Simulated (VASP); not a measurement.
Set up this calculation in VASP 6.6.1, as the native input.

```
Task                   : single point
Functional             : PBE
Potentials or basis    : VASP PAW PBE potentials, release 64 (Ba_sv, Re)
Cutoff                 : 520 eV
k mesh                 : 6 × 6 × 6
Occupations            : gaussian, width 0.1 eV
Spin                   : no spin polarisation
Dipole correction      : no
Further INCAR settings : ALGO = Fast; EDIFF = 1e-06; NBANDS = 19
```

The structure of BaRe2 lies in POSCAR:

```
BaRe2
1.0
   -1.7497339126      1.7497339126      6.0923509303
    1.7497339126     -1.7497339126      6.0923509303
    1.7497339126      1.7497339126     -6.0923509303
Ba Re
1 2
Direct
    0.0000000000      0.0000000000      0.0000000000
    0.7301718190      0.7301718190      0.0000000000
    0.2698281810      0.2698281810      0.0000000000
```

These files were run (other wordings do the same):

INCAR

```
PREC     = Accurate       # precision mode
ENCUT    = 520            # plane-wave cutoff, eV
EDIFF    = 1E-6           # SCF threshold, eV
ISMEAR   = 0              # smearing method
SIGMA    = 0.1            # smearing width, eV
LREAL    = False          # projectors in reciprocal space
LASPH    = True           # aspherical terms in the spheres
NELM     = 100            # most SCF steps
ALGO     = Fast           # electronic algorithm
ISIF     = 2              # what is computed and relaxed
LWAVE    = False          # write WAVECAR
LCHARG   = False          # write CHGCAR
GGA      = PE             # functional
NBANDS   = 19             # bands
```

KPOINTS

```
Automatic mesh
0
Gamma
  6 6 6
```

Potentials or basis: VASP PAW PBE potentials, release 64 (Ba_sv, Re).

Command:

```bash
$ cat potpaw_PBE.64/Ba_sv/POTCAR potpaw_PBE.64/Re/POTCAR > POTCAR
$ mpirun -np 1 vasp_std > vasp.out
```

Results of the run:

| Quantity | Value |
| --- | --- |
| Pressure | 0.2 GPa |
| Largest force | 0.013 eV/Å |
| Band gap on the k mesh | zero (bands 12 and 13 overlap by 0.77 eV) |

Caveat: spin-orbit coupling is left out, which moves the levels of the heavy elements.

Run time: 4.8 min on 1 thread of Oxide Virtual Turin-like Processor, on a shared host, peak memory 0.33 GiB.
